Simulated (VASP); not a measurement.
# MnGe3 (Fm-3m) in VASP: single point with PBE

Aim: the single point of MnGe3 with PBE.

All numbers are computed with VASP 6.6.1; they aren't measurements. Logs are shortened: lines on timing, memory, paths and dates and some standing lists are left out, and cuts for length are marked.

## 1. The cell of the first run

The structure is cubic, space group Fm-3m (No. 225). Conventional cell: a = 6.715 Å, b = 6.715 Å, c = 6.715 Å, α = 90.00°, β = 90.00°, γ = 90.00°. Mn (site symmetry m-3m) has 14 Ge at 2.91 to 3.36 Å within 3.8 Å. Within 3.8 Å of Ge (site symmetry m-3m) lie 8 Ge at 2.91 Å and 6 Mn at 3.36 Å. Within 3.8 Å of Ge (site symmetry -43m) lie 4 Mn at 2.91 Å and 10 Ge at 2.91 to 3.36 Å.

## 2. Single point, PBE, collinear spin, ferromagnetic start

INCAR reads:

```
ALGO = Normal
EDIFF = 1E-6
ENCUT = 500
GGA = PE
GGA_COMPAT = F
ISIF = 2
ISMEAR = 0
ISPIN = 2
LASPH = T
LCHARG = F
LMAXMIX = 4
LORBIT = 11
LREAL = F
LWAVE = F
MAGMOM = 4 0 0 0
NBANDS = 40
NELM = 200
PREC = Accurate
SIGMA = 0.1
```

KPOINTS reads:

```
k-points
0
Gamma
  6 6 6
```

POSCAR reads:

```
MnGe3
1.0
    0.0000000000      3.3573325052      3.3573325052
    3.3573325052      0.0000000000      3.3573325052
    3.3573325052      3.3573325052      0.0000000000
Mn Ge
1 3
Direct
    0.0000000000      0.0000000000      0.0000000000
    0.5000000000      0.5000000000      0.5000000000
    0.2500000000      0.2500000000      0.2500000000
    0.7500000000      0.7500000000      0.7500000000
```

Potentials or basis: VASP PAW PBE potentials, release 64 (Mn_pv, Ge_d).

Command:

```bash
$ cat potpaw_PBE.64/Mn_pv/POTCAR potpaw_PBE.64/Ge_d/POTCAR > POTCAR
$ mpirun -np 1 vasp_std > vasp.out
```

OUTCAR:

```text
EDIFF = 1E-6
   ENCUT = 500
   GGA = PE
   ISIF = 2
   ISMEAR = 0
   ISPIN = 2
   LASPH = T
   LORBIT = 11
   LREAL = F
   NELM = 200
   PREC = Accurate

 ion  position               nearest neighbor table
   1  0.000  0.000  0.000-   4 2.91   4 2.91   4 2.91   3 2.91   4 2.91   3 2.91   3 2.91   3 2.91

   2  0.500  0.500  0.500-   3 2.91   3 2.91   3 2.91   3 2.91   4 2.91   4 2.91   4 2.91   4 2.91

   3  0.250  0.250  0.250-   1 2.91   1 2.91   1 2.91   1 2.91   2 2.91   2 2.91   2 2.91   2 2.91

   4  0.750  0.750  0.750-   2 2.91   2 2.91   2 2.91   1 2.91   2 2.91   1 2.91   1 2.91   1 2.91

  LATTYP: Found a face centered cubic cell.
 ALAT       =     6.7146650104

  Lattice vectors:

 A1 = (   0.0000000000,   3.3573325052,   3.3573325052)
 A2 = (   3.3573325052,   0.0000000000,   3.3573325052)
 A3 = (   3.3573325052,   3.3573325052,   0.0000000000)

Analysis of symmetry for initial positions (statically):
=====================================================================
 Subroutine PRICEL returns:
 Original cell was already a primitive cell.

 Routine SETGRP: Setting up the symmetry group for a
 face centered cubic supercell.

 Subroutine GETGRP returns: Found 48 space group operations
 (whereof 48 operations were pure point group operations)
 out of a pool of 48 trial point group operations.

The static configuration has the point symmetry O_h .

Analysis of symmetry for dynamics (positions and initial velocities):
=====================================================================
 Subroutine PRICEL returns:
 Original cell was already a primitive cell.

 Routine SETGRP: Setting up the symmetry group for a
 face centered cubic supercell.

 Subroutine GETGRP returns: Found 48 space group operations
 (whereof 48 operations were pure point group operations)
 out of a pool of 48 trial point group operations.

The dynamic configuration has the point symmetry O_h .

Analysis of structural, dynamic, and magnetic symmetry:
=====================================================================
 Subroutine PRICEL returns:
 Original cell was already a primitive cell.

 Routine SETGRP: Setting up the symmetry group for a
 face centered cubic supercell.

 Subroutine GETGRP returns: Found 48 space group operations
 (whereof 48 operations were pure point group operations)
 out of a pool of 48 trial point group operations.

The overall configuration has the point symmetry O_h .

 Subroutine INISYM returns: Found 48 space group operations
 (whereof 48 operations are pure point group operations),
 and found     1 'primitive' translations

----------------------------------------------------------------------------------------

                                     Primitive cell

  volume of cell :      75.6856

  direct lattice vectors                    reciprocal lattice vectors
     0.000000000  3.357332505  3.357332505    -0.148927757  0.148927757  0.148927757
     3.357332505  0.000000000  3.357332505     0.148927757 -0.148927757  0.148927757
     3.357332505  3.357332505  0.000000000     0.148927757  0.148927757 -0.148927757

  length of vectors
     4.747985162  4.747985162  4.747985162     0.257950442  0.257950442  0.257950442

  position of ions in fractional coordinates (direct lattice)
     0.000000000  0.000000000  0.000000000
     0.500000000  0.500000000  0.500000000
     0.250000000  0.250000000  0.250000000
     0.750000000  0.750000000  0.750000000

  ion indices of the primitive-cell ions
   primitive index   ion index
                 1           1
                 2           2
                 3           3
                 4           4

----------------------------------------------------------------------------------------

 KPOINTS: k-points

Automatic generation of k-mesh.
 Grid dimensions read from file:
 generate k-points for:    6    6    6

 Generating k-lattice:

  Cartesian coordinates                     Fractional coordinates (reciprocal lattice)
    -0.024821293  0.024821293  0.024821293     0.166666667  0.000000000  0.000000000
     0.024821293 -0.024821293  0.024821293     0.000000000  0.166666667  0.000000000
     0.024821293  0.024821293 -0.024821293     0.000000000  0.000000000  0.166666667

  Length of vectors
     0.042991740  0.042991740  0.042991740

  Shift w.r.t. Gamma in fractional coordinates (k-lattice)
     0.000000000  0.000000000  0.000000000

 Subroutine IBZKPT returns following result:
 ===========================================

 Found     16 irreducible k-points:

 Following reciprocal coordinates:
            Coordinates               Weight
  0.000000  0.000000  0.000000      1.000000
  0.166667  0.000000  0.000000      8.000000
  0.333333  0.000000  0.000000      8.000000
  0.500000  0.000000  0.000000      4.000000
  0.166667  0.166667  0.000000      6.000000
  0.333333  0.166667  0.000000     24.000000
[... 8 lines left out ...]
 -0.333333  0.333333  0.166667     24.000000
 -0.333333  0.500000  0.166667     12.000000
   k-points           NKPTS =     16   k-points in BZ     NKDIM =     16   number of bands    NBANDS=     40
   number of dos      NEDOS =    301   number of ions     NIONS =      4
   total plane-waves  NPLWV =  46656
   dimension x,y,z NGX =    36 NGY =   36 NGZ =   36
   dimension x,y,z NGXF=    72 NGYF=   72 NGZF=   72
   ions per type =               1   3
   NGX,Y,Z   is equivalent  to a cutoff of  12.61, 12.61, 12.61 a.u.
   NGXF,Y,Z  is equivalent  to a cutoff of  25.21, 25.21, 25.21 a.u.
 SYSTEM =  unknown system
   PREC   = accura    normal or accurate (medium, high low for compatibility)
   ISTART =      0    job   : 0-new  1-cont  2-samecut
   ICHARG =      2    charge: 1-file 2-atom 10-const
   ISPIN  =      2    spin polarized calculation?
   LNONCOLLINEAR =      F non collinear calculations
   LSORBIT =      F    spin-orbit coupling
   LASPH  =      T    aspherical Exc in radial PAW
   ENCUT  =  500.0 eV  36.75 Ry    6.06 a.u.   8.66  8.66  8.66*2*pi/ulx,y,z
   NELM   =    200;   NELMIN=  2; NELMDL= -5     # of ELM steps
   EDIFF  = 0.1E-05   stopping-criterion for ELM
   LREAL  =      F    real-space projection
   EDIFFG = 0.1E-04   stopping-criterion for IOM
   NSW    =      0    number of steps for IOM
   IBRION =     -1    ionic relax: 0-MD 1-quasi-New 2-CG
   NFREE  =      0    steps in history (QN), initial steepest desc. (CG)
   ISIF   =      2    stress and relaxation
   ISYM   =      2    0-nonsym 1-usesym 2-fastsym
   POTIM  = 0.5000    time-step for ionic-motion
   TEBEG  =    0.0;   TEEND  =   0.0 temperature during run
   PSTRESS=    0.0 pullay stress
   NELECT =      55.0000    total number of electrons
   NUPDOWN=      -1.0000    fix difference up-down
   EMIN   =  10.00;   EMAX   =-10.00  energy-range for DOS
   EFERMI =   0.00;   METHOD = LEGACY
   ISMEAR =     0;   SIGMA  =   0.10  broadening in eV -4-tet -1-fermi 0-gaus
   EFERMI_NEDOS =   21; number of points for ismear=-14 and -15
   IALGO  =     38    algorithm
   IMIX   =      4    mixing-type and parameters
     AMIX     =   0.40;   BMIX     =  1.00
     AMIX_MAG =   1.60;   BMIX_MAG =  1.00
  volume/ion in A,a.u.               =      18.92       127.69
  Fermi-wavevector in a.u.,A,eV,Ry     =   1.471831  2.781358 29.474130  2.166287
  Thomas-Fermi vector in A             =   2.586920
   LORBIT       =     11    0 simple, 1 ext, 2 COOP (PROOUT), +10 PAW based schemes
   GGA     = PE    functional components
   LHFCALC =     F    Hartree Fock is set to
   AEXX    =    0.0000 exact exchange contribution
   IVDW    =     0    specifies the selected vdW correction
   LEPSILON=     F    determine dielectric tensor
   LRPA    =     F    only Hartree local field effects (RPA)
 spin polarized calculation
 Gauss-broadening in eV      SIGMA  =   0.10
  energy-cutoff  :      500.00
  volume of cell :       75.69
 maximum number of plane-waves:      1948
 NGX is ok and might be reduce to    36
   NGX = 17   NGY = 17   NGZ = 17

 number of electron      55.0000028 magnetization       3.5626986

 Free energy of the ion-electron system (eV)
  ---------------------------------------------------
  ext. energy  EPLUGINS =         0.00000000
  ---------------------------------------------------
  free energy    TOTEN  =       -20.99298855 eV

  energy without entropy =      -20.97234853  energy(sigma->0) =      -20.98266854

 E-fermi :   6.5090     XC(G=0): -11.1573

 val. band max:        6.4858551546   @ k =   0.5000   0.3333   0.1667
 cond. band min:       6.5626849650   @ k =   0.3333   0.1667   0.0000
 fundamental gap:      0.0768298104
 Fermi energy:         6.5089642603

 spin component 1

 k-point     1 :       0.0000    0.0000    0.0000
  band No.  band energies     occupation
      1     -43.5357      1.00000
      2     -43.5357      1.00000
      3     -43.5357      1.00000
      4     -18.2943      1.00000
      5     -18.2943      1.00000
      6     -18.2943      1.00000
[... 31 lines left out ...]
     38      12.3550      0.00000
     39      18.1335      0.00000
[... 628 lines left out ...]
     38      14.6306      0.00000
     39      14.6575      0.00000
 Fermi energy:         6.5089642603

 spin component 2

 k-point     1 :       0.0000    0.0000    0.0000
  band No.  band energies     occupation
      1     -39.6817      1.00000
      2     -39.6817      1.00000
      3     -39.6817      1.00000
      4     -18.2984      1.00000
      5     -18.2984      1.00000
      6     -18.2984      1.00000
[... 31 lines left out ...]
     38      12.9668      0.00000
     39      18.5148      0.00000
[... 628 lines left out ...]
     38      14.9637      0.00000
     39      15.0977      0.00000
 [bands above 39 left out]

------------------------ aborting loop because EDIFF is reached ----------------------------------------

  FORCE on cell =-STRESS in cart. coord.  units (eV):
  Direction    XX          YY          ZZ          XY          YZ          ZX
  --------------------------------------------------------------------------------------
  -------------------------------------------------------------------------------------
  Total       -1.7751250     -1.7751250     -1.7751250     -0.0000000      0.0000000     -0.0000000
  in kB      -37.5773767    -37.5773767    -37.5773767     -0.0000000      0.0000000     -0.0000000
  external PRESSURE =     -37.5773767 kB  Pullay stress =       0.0000000 kB

 VOLUME and BASIS-vectors are now :
 -----------------------------------------------------------------------------
  energy-cutoff  :      500.00
  volume of cell :       75.69
      direct lattice vectors                 reciprocal lattice vectors
     0.000000000  3.357332505  3.357332505    -0.148927757  0.148927757  0.148927757
     3.357332505  0.000000000  3.357332505     0.148927757 -0.148927757  0.148927757
     3.357332505  3.357332505  0.000000000     0.148927757  0.148927757 -0.148927757

 POSITION                                       TOTAL-FORCE (eV/Angst)
 -----------------------------------------------------------------------------------
      0.00000      0.00000      0.00000        -0.000000      0.000000      0.000000
      3.35733      3.35733      3.35733         0.000000      0.000000      0.000000
      1.67867      1.67867      1.67867         0.000000      0.000000      0.000000
      5.03600      5.03600      5.03600        -0.000000     -0.000000     -0.000000
 -----------------------------------------------------------------------------------
    total drift:                                0.000000      0.000000      0.000000

  FREE ENERGIE OF THE ION-ELECTRON SYSTEM (eV)
  ---------------------------------------------------
  free  energy   TOTEN  =       -20.9929885452 eV

  energy  without entropy=      -20.9723485289  energy(sigma->0) =      -20.98266854

 total charge

# of ion       s       p       d       tot
------------------------------------------
    1        0.269   6.136   4.984  11.389
    2        1.282   0.869  10.020  12.172
    3        1.249   0.931  10.014  12.194
    4        1.249   0.931  10.014  12.194
--------------------------------------------------
tot          4.050   8.867  35.031  47.948

 magnetization (x)

# of ion       s       p       d       tot
------------------------------------------
    1        0.036   0.025   3.599   3.660
    2       -0.014   0.017  -0.005  -0.001
    3        0.010  -0.101   0.002  -0.090
    4        0.010  -0.101   0.002  -0.090
--------------------------------------------------
tot          0.042  -0.161   3.598   3.479
```

Wall time 3.2 min (1 thread of Intel Xeon 8481C, shared host); peak memory 0.26 GiB.

What came out:

- Free energy: -20.9930 eV
- Pressure: -3.8 GPa
- Net moment: 3.56 μB per cell
- Site moments: Mn +3.66; Ge -0.00, -0.09 (each value once) μB
- Valence electrons inside the program's atomic spheres: Mn 11.39; Ge 12.17, 12.19 (each value once)

Levels at points of the mesh, in eV from the Fermi level:
Spin up:
```tsv
k point	band 25	band 26	band 27	band 28	band 29	band 30	band 31	band 32	band 33	band 34
(0.00, 0.00, 0.00)	-2.77	-2.77	-1.17	-1.17	-1.17	0.26	0.26	0.26	1.62	1.62
(0.50, 0.00, 0.00)	-2.65	-2.65	-1.27	-1.27	-0.99	-0.88	-0.88	2.54	3.88	4.92
(0.50, 0.50, 0.00)	-2.65	-2.62	-2.62	-2.36	-1.73	3.12	3.65	3.65	4.54	4.60
```
Spin down:
```
           k point  band 22  band 23  band 24  band 25  band 26  band 27  band 28  band 29  band 30  band 31
(0.00, 0.00, 0.00)    -2.61    -2.61    -2.61    -1.17    -1.17    -1.17     0.51     0.51     1.85     1.85
(0.50, 0.00, 0.00)    -3.20    -3.20    -1.96    -1.26    -1.26     0.29     0.29     1.45     1.92     1.92
(0.50, 0.50, 0.00)    -4.53    -4.53    -2.83     0.11     0.11     0.90     1.19     1.38     3.13     3.92
```

Caveat: the cell stands under tension.
